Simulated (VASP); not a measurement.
**LiTi4Fe: single point with PBEsol**

Crystal: LiTi4Fe.

```
Li Fe Ti
1.0
     0.00000    5.71699    0.00000
     5.71699    0.00000    0.00000
     2.85849    2.85849   -4.93129
Li Fe Ti
2 2 8
Direct
  0.00000 0.00000 0.00000
  0.50000 0.50000 0.00000
  0.25000 0.25000 0.50000
  0.75000 0.75000 0.50000
  0.70492 0.52566 0.26942
  0.52566 0.02566 0.26942
  0.02566 0.20492 0.26942
  0.20492 0.70492 0.26942
  0.79508 0.29508 0.73058
  0.97434 0.79508 0.73058
  0.47434 0.97434 0.73058
  0.29508 0.47434 0.73058
```

```json
{
 "Program": "VASP 6.6.1",
 "Task": "single point",
 "Functional": "PBEsol",
 "Potentials or basis": "VASP PAW PBE potentials, release 64 (Li_sv, Fe, Ti_sv)",
 "Cutoff": "520 eV",
 "k mesh": "7 × 7 × 7",
 "Occupations": "fermi-dirac, width 0.1 eV",
 "Spin": "no spin polarisation",
 "Dipole correction": "no",
 "Further INCAR settings": "ALGO = Normal; EDIFF = 1e-07; NBANDS = 71"
}
```

* Largest force: 0.621 eV/Å
* Band gap on the k mesh: zero (bands 59 and 60 overlap by 0.11 eV)

Forces on the atoms (eV/Å):
```
Li   0.000  0.000  0.000
Li   0.000  0.000  0.000
Fe   0.000  0.000  0.000
Fe   0.000  0.000  0.000
Ti   0.162 -0.162 -0.578
Ti   0.162  0.162 -0.578
Ti  -0.162  0.162 -0.578
Ti  -0.162 -0.162 -0.578
Ti   0.162  0.162  0.578
Ti   0.162 -0.162  0.578
Ti  -0.162 -0.162  0.578
Ti  -0.162  0.162  0.578
```

Levels at points of the mesh, in eV from the Fermi level:
```
           k point  band 57  band 58  band 59  band 60  band 61  band 62
(0.00, 0.00, 0.00)    -0.65    -0.65    -0.11    -0.03     0.07     0.18
```

Run time: 12 min on 1 thread of Intel(R) Xeon(R) Platinum 8259CL CPU @ 2.50GHz (Skylake/Cascade Lake), with other jobs on the host, peak memory 0.54 GiB.

Caveat: the PAW data sets were made with another functional, which shifts forces and pressure a little; the run has no spin polarisation. Spin polarisation is off, so any magnetic state and its effect on volume and gap are missing.
